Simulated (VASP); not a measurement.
A run of VASP 6.6.1 is set up as follows.

File INCAR:

```
SYSTEM = BeAl
PREC = Accurate
ENCUT = 600
EDIFF = 1E-6
ISMEAR = 0
SIGMA = 0.1
LREAL = .FALSE.
LASPH = .TRUE.
NELM = 120
ALGO = Normal
ISIF = 2
LWAVE = .FALSE.
LCHARG = .TRUE.
GGA = PE
LELF = .TRUE.
LVHAR = .TRUE.
NBANDS = 10
GGA_COMPAT = .FALSE.
```

KPOINTS

```
regular mesh
0
G
  6 6 6
  0 0 0
```

File POSCAR:

```
BeAl
1.0
    2.7903450000      0.0000000000      0.0000000000
   -1.3951725000      2.4165096500      0.0000000000
    0.0000000000      0.0000000000      2.7450782800
Be Al
1 1
Direct
    0.0000000000      0.0000000000      0.0000000000
    0.3333333300      0.6666666700      0.5000000000
```

Potentials or basis: VASP PAW PBE potentials, release 64 (Be, Al).

The run is started by

```sh
$ cat potpaw_PBE.64/Be/POTCAR potpaw_PBE.64/Al/POTCAR > POTCAR
$ mpirun -np 1 vasp_std > vasp.out
```

**Question.** Predict the band gap on the k mesh.

**Answer.** Zero (an odd number of electrons rules out a gap without spin polarisation).

**Question.** What does it give for the pressure?

**Answer.** 64.9 GPa.

Stress tensor (GPa, compression positive):
```
59.18  0.00  0.00
 0.00 59.18  0.00
 0.00  0.00 76.29
```

Caveat: the k points lie up to 0.43 Å⁻¹ apart, too coarse for converged energies and pressures of a metal.

Cost: the PBE single point behind this (2 atoms in its input) took 8.4 s (wall time) on one MPI rank of Intel Xeon 8481C. The host was shared, so the time is rough.
